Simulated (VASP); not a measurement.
Write the native input for VASP 6.6.1 that does the following.

| Quantity | Value |
| --- | --- |
| Task | single point |
| Functional | r2SCAN |
| Potentials or basis | VASP PAW PBE potentials, release 64 (Al, Ru_pv) |
| Cutoff | 520 eV |
| k mesh | 18 × 18 × 18 |
| Occupations | gaussian, width 0.1 eV |
| Spin | no spin polarisation |
| Dipole correction | no |
| Further INCAR settings | ALGO = Normal; EDIFF = 1e-06; NBANDS = 16 |

AlRu:

```
CELL_PARAMETERS angstrom
3.07197 0.00000 0.00000
0.00000 3.07197 0.00000
0.00000 0.00000 3.07197
ATOMIC_POSITIONS crystal
Al 0.00000 0.00000 0.00000
Ru 0.50000 0.50000 0.50000
```

This cell differs from its parent crystal: equal strain along all axes, cell held: +3.0 %.

The input as run:

POSCAR

```
AlRu
1.0
    3.0719703032      0.0000000000      0.0000000000
    0.0000000000      3.0719703032      0.0000000000
    0.0000000000      0.0000000000      3.0719703032
Al Ru
1 1
Direct
    0.0000000000      0.0000000000      0.0000000000
    0.5000000000      0.5000000000      0.5000000000
```

INCAR.step1

```
PREC = Accurate
ENCUT = 520
ISMEAR = 0
SIGMA = 0.1
LREAL = F
LASPH = T
NELM = 80
NBANDS = 16
GGA = PE
ALGO = Normal
EDIFF = 1E-4
LWAVE = T
LCHARG = F
```

INCAR.step2

```
PREC = Accurate
ENCUT = 520
EDIFF = 1E-6
ISMEAR = 0
SIGMA = 0.1
LREAL = F
LASPH = T
NELM = 80
ALGO = Normal
ISIF = 2
LWAVE = F
LCHARG = F
METAGGA = R2SCAN
LMIXTAU = T
NBANDS = 16
ISTART = 1
```

KPOINTS

```
regular mesh
0
Gamma
  18 18 18
```

Potentials or basis: VASP PAW PBE potentials, release 64 (Al, Ru_pv).

Command:

```bash
$ cat potpaw_PBE.64/Al/POTCAR potpaw_PBE.64/Ru_pv/POTCAR > POTCAR
$ cp INCAR.step1 INCAR
$ mpirun -np 1 vasp_std > vasp.out
$ cp INCAR.step2 INCAR
$ mpirun -np 1 vasp_std > vasp.out
```

It gave:

The pressure is -16.2 GPa and the band gap on the k mesh is zero (an odd number of electrons rules out a gap without spin polarisation).

Caveat: the cell differs from its parent crystal (equal strain along all axes, cell held: +3.0 %); the cell stands under tension; the PAW data sets were made with another functional, which shifts forces and pressure a little.

Wall time 2.7 min on 1 thread of Intel(R) Xeon(R) Platinum 8375C CPU @ 2.90GHz (Ice Lake) (shared host), peak memory 0.22 GiB.
